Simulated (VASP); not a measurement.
A run of VASP 6.6.1 is set up as follows.

The input INCAR:

```
SYSTEM = SnTe2
PREC = Accurate ; ENCUT = 520
EDIFF = 1E-7 ; ISMEAR = -1
SIGMA = 0.02 ; LREAL = .False.
LASPH = .True. ; NELM = 100
ALGO = Normal ; ISIF = 2
LWAVE = .False. ; LCHARG = .False.
GGA = CA ; NBANDS = 35
```

Contents of KPOINTS:

```
Automatic mesh
0
Gamma
  4 4 6
  0 0 0
```

Contents of POSCAR:

```
SnTe2
1.0
    6.8298692748      0.0000000000      0.0000000000
    0.0000000000      6.8298692748      0.0000000000
    0.0000000000      0.0000000000      4.3508853764
Sn Te
2 4
Direct
    0.0000000000      0.0000000000      0.0000000000
    0.5000000000      0.5000000000      0.5000000000
    0.3002100446      0.3002100446      0.0000000000
    0.1997899554      0.8002100446      0.5000000000
    0.8002100446      0.1997899554      0.5000000000
    0.6997899554      0.6997899554      0.0000000000
```

Potentials or basis: VASP PAW LDA potentials, release 64 (Sn_d, Te).

Run with:

```sh
$ cat potpaw_LDA.64/Sn_d/POTCAR potpaw_LDA.64/Te/POTCAR > POTCAR
$ mpirun -np 1 vasp_std > vasp.out
```

(1) Predict the largest force.

(2) Estimate the pressure.

(3) Predict the band gap on the k mesh.

## Answers

(1) 0.006 eV/Å.

(2) 0.0 GPa.

(3) zero (bands 26 and 27 overlap by 0.11 eV).

Caveat: the structure was generated, so it needn't be the stable form of SnTe2; semilocal functionals underestimate gaps, and a narrow one can read as zero; spin-orbit coupling is left out, which moves the levels of the heavy elements.

Run time: a run of the LDA single point behind this (6 atoms in its input) took 72 s on one MPI rank of Intel Xeon 6975P-C (Granite Rapids). The host was shared with other jobs, which can slow a run.
